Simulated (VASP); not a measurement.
The system is HfO2, a slab with vacuum.

```
Hf O
1.0
     3.23213    0.00000    0.00000
    -1.61606    2.79910    0.00000
     0.00000    0.00000   29.27600
Hf O
1 2
Direct
  0.00000 0.00000 0.30742
  0.33333 0.66667 0.34020
  0.66667 0.33333 0.27464
```

Base run:

- Program: VASP 6.6.1
- Functional: r2SCAN
- Potentials or basis: VASP PAW PBE potentials, release 64 (Hf_pv, O)
- Cutoff: 520 eV
- k mesh: 12 × 12 × 1
- Occupations: gaussian, width 0.01 eV
- Spin: no spin polarisation

Its results: band gap on the k mesh 5.48 eV (least direct gap 5.73 eV); largest force 0.216 eV/Å.

**Question.** The run is repeated on the same cell with these changes: functional from r2SCAN to LDA; potentials or basis from VASP PAW PBE potentials, release 64 (Hf_pv, O) to VASP PAW LDA potentials, release 64 (Hf_pv, O). What comes out?

**Answer.** Band gap on the k mesh 4.79 eV (least direct gap 5.03 eV); largest force 0.569 eV/Å.

Caveats: spin-orbit coupling is left out, which moves the levels of the heavy elements; the PAW data sets were made with another functional, which shifts forces and pressure a little (at least some runs).

A k mesh can miss the band edges.

Wall time of the runs with 3 atoms in the input: LDA single point, 71 s; r2SCAN single point, 8 min. They ran on one MPI rank of AMD EPYC 9R45 (Zen 5). Launch command: `mpirun -np 1 vasp_std > vasp.out`. Each time covers all that its run computed. The hosts were shared with other jobs.
